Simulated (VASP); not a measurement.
Here is a VASP 6.6.1 calculation.

Contents of INCAR:

```
SYSTEM = Ba4YW
  PREC = Accurate
  ENCUT = 500
  EDIFF = 1E-6
  ISMEAR = 0
  SIGMA = 0.1
  LREAL = .FALSE.
  LASPH = .TRUE.
  NELM = 300
  ALGO = All
  ISIF = 2
  LWAVE = .FALSE.
  LCHARG = .TRUE.
  GGA = PE
  LVHAR = .TRUE.
  NBANDS = 42
  GGA_COMPAT = .FALSE.
  ISEARCH = 1
  KPAR = 4
```

File KPOINTS:

```
regular mesh
0
G
  4 4 2
  0 0 0
```

The input POSCAR:

```
Ba4YW
1.0
    5.5159870700      0.0000000000      0.0000000000
    0.0000000000      5.5159870700      0.0000000000
    0.0000000000      0.0000000000      7.7782769600
Ba Y W
4 1 1
Direct
    0.5000000000      0.0000000000      0.7490356600
    0.0000000000      0.5000000000      0.2509643400
    0.5000000000      0.0000000000      0.2509643400
    0.0000000000      0.5000000000      0.7490356600
    0.5000000000      0.5000000000      0.5000000000
    0.0000000000      0.0000000000      0.0000000000
```

Potentials or basis: VASP PAW PBE potentials, release 64 (Ba_sv, Y_sv, W_sv).

Launch:

```sh
$ cat potpaw_PBE.64/Ba_sv/POTCAR potpaw_PBE.64/Y_sv/POTCAR potpaw_PBE.64/W_sv/POTCAR > POTCAR
$ mpirun -np 4 vasp_std > vasp.out
```

Estimate the pressure.

3.5 GPa.

What does it give for the largest force?

0.965 eV/Å.

What does it give for the band gap on the k mesh?

Zero (an odd number of electrons rules out a gap without spin polarisation).

Forces in eV/Å, atoms in the order of the input:
```
Ba   0.000  0.000  0.965
Ba   0.000  0.000 -0.965
Ba   0.000  0.000 -0.965
Ba   0.000  0.000  0.965
Y    0.000  0.000  0.000
W    0.000  0.000  0.000
```

Caveat: the k points lie up to 0.40 Å⁻¹ apart, too coarse for converged energies and pressures of a metal; spin-orbit coupling is left out, which moves the levels of the heavy elements.

Cost: the PBE single point behind this (6 atoms in its input) took 2.5 min on 4 MPI ranks of AMD EPYC 7R43 (Zen 3). The host was shared, so the time is rough.
